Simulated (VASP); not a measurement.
# CoRu2Cl6 (a cell with a defect): single point with r2SCAN

System: CoRu2Cl6 (a cell with a defect).

```
Cl Ru Co
1.0
     6.32988   -0.00306   -0.00139
    -3.16759    5.48641   -0.00378
    -0.00128   -0.00477    5.83484
Cl Ru Co
6 2 1
Direct
  0.32269 0.01635 0.26039
  0.32910 0.28923 0.73018
  0.99502 0.36047 0.23994
  0.62224 0.96691 0.74136
  0.64814 0.70251 0.22536
  0.03083 0.69246 0.76554
  0.02434 0.01502 0.99567
  0.99442 0.00535 0.51027
  0.76759 0.32197 0.57734
```

```json
{
  "Program": "VASP 6.6.1",
  "Task": "single point",
  "Functional": "r2SCAN",
  "Potentials or basis": "VASP PAW PBE potentials, release 64 (Cl, Ru_pv, Co)",
  "Cutoff": "520 eV",
  "k mesh": "4 × 4 × 3, shifted",
  "Occupations": "fermi-dirac, width 0.0652 eV",
  "Spin": "no spin polarisation"
}
```

```yaml
Pressure: -8.2 GPa
Largest_force: 2.012 eV/Å
Band_gap_on_the_k_mesh: zero (an odd number of electrons rules out a gap without spin polarisation)
```

Forces on the atoms (eV/Å):
```
Cl  -1.535  0.024 -0.014
Cl  -0.446 -0.050  0.325
Cl   0.530 -1.309  0.714
Cl   1.844  0.751 -0.180
Cl   1.492  1.291  0.391
Cl  -0.931  0.073 -0.754
Ru  -0.835 -0.572  0.614
Ru   0.177 -0.441 -0.731
Co  -0.295  0.234 -0.365
```

Stress tensor (GPa, compression positive):
```
-9.53 -1.14  0.80
-1.14 -6.95 -0.09
 0.80 -0.09 -8.25
```

Levels at points of the mesh, in eV from the Fermi level:
```
           k point  band 36  band 37  band 38  band 39  band 40  band 41  band 42  band 43  band 44  band 45
(0.00, 0.12, 0.17)    -0.76    -0.56    -0.41    -0.15     0.00     0.17     0.41     0.72     1.01     1.31
```

Run time: 12 min on 1 thread of Intel(R) Xeon(R) 6975P-C (Granite Rapids), on a shared host, peak memory 0.48 GiB.

Caveat: the PAW data sets were made with another functional, which shifts forces and pressure a little; an odd number of electrons without spin polarisation forces a metal; a magnetic or distorted state may lie lower; the run has no spin polarisation; semilocal functionals often make such compounds metallic where correlation or magnetic order opens a gap, which also shifts bond lengths. With open d or f shells a metallic result of r2SCAN can be an artefact of self-interaction; +U or a hybrid may open a gap.
